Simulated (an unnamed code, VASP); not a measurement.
## Yb: VASP beside the unnamed code

```
CELL_PARAMETERS angstrom
0.00000 2.60966 2.60966
2.60966 0.00000 2.60966
2.60966 2.60966 0.00000
ATOMIC_POSITIONS crystal
Yb 0.00000 0.00000 0.00000
```

Alike in both runs: task single point; functional r2SCAN; k mesh 10 × 10 × 10; occupations gaussian, width 0.2 eV; no spin polarisation.

```csv
,VASP,unnamed code
version,VASP 6.6.1,unnamed code
potentials or method,"VASP PAW PBE potentials, release 64 (Yb)","plane waves (500 eV) with PAW, scalar-relativistic"
plane-wave cutoff (eV),520,500
valence electrons in the cell,24,24
```

VASP gave:

| Property | Result |
| --- | --- |
| pressure (GPa) | -0.4 |

Problem. What did the unnamed code give for the same quantities?

Solution. Pressure (GPa): -0.1.

VASP's potentials were made for PBE, not for r2SCAN.

Neither program's run includes spin-orbit coupling.

How long it took:

- unnamed code: 3.3 s of wall time on 2 threads of an Arm Neoverse V2, started by `dft run input.yaml --threads 2 --pin off --max-ram 5120MiB --backend cpu --events-out ev --progress --plain --runs-dir out`.

Each time is that of a single run on a shared host, so it is rough. A run may also have computed things that aren't shown. The unnamed code was a development build. These times show the scale of the cost.
